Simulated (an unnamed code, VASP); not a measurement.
Hf3N: VASP beside the unnamed code

```
CELL_PARAMETERS angstrom
5.74456 0.00000 0.00000
-2.87228 4.97494 0.00000
0.00000 0.00000 4.92722
ATOMIC_POSITIONS crystal
Hf 0.83141 0.66281 0.25000
Hf 0.16859 0.83141 0.75000
Hf 0.33719 0.16859 0.25000
Hf 0.16859 0.33719 0.75000
Hf 0.83141 0.16859 0.25000
Hf 0.66281 0.83141 0.75000
N 0.33333 0.66667 0.25000
N 0.66667 0.33333 0.75000
```

Alike in both runs: task relaxation of cell and atoms; functional PBE; k mesh 12 × 12 × 8; occupations gaussian, width 0.1 eV; no spin polarisation.

|  | VASP | unnamed code |
| --- | --- | --- |
| version | VASP 6.6.1 | unnamed code |
| potentials or method | VASP PAW PBE potentials, release 64 (Hf_pv, N) | scalar-relativistic, plane waves, PAW |
| plane-wave cutoff (eV) | 600 | 420 |
| valence electrons in the cell | 70 | 166 |

The unnamed code gave:

| Property | Result |
| --- | --- |
| gap on the k mesh at the Fermi level, each at its own relaxed structure (eV) | none |
| relaxed volume (Å³/atom) | 17.60 |
| relaxed length of the cell vector where the two differ most in proportion (Å) | 5.736 |

Q: Which values does VASP return?

A: gap on the k mesh at the Fermi level, each at its own relaxed structure (eV): none; relaxed volume (Å³/atom): 17.48; relaxed length of the cell vector where the two differ most in proportion (Å): 5.722.

A gap of «none» marks a metal or a gap that the smearing closes. VASP's potentials hold 70 valence electrons a cell and the unnamed code's 166, so a difference there can come from the potentials and not from the codes. The unnamed code's warnings: eigensolver not converged.

Neither program's run includes spin-orbit coupling.

Time and hardware:

- unnamed code: 247 s of wall time on 1 thread of an Intel Xeon 6975P-C (Granite Rapids), started by `dft run input.yaml --threads 1 --pin off --max-ram 2560MiB --backend cpu --events-out ev --progress --plain --runs-dir out`.

Each time is that of a single run on a host shared with other jobs, which can slow it. The unnamed code's time covers its whole relaxation, of 5 steps. The unnamed code was a development build. These times show the scale of the cost.
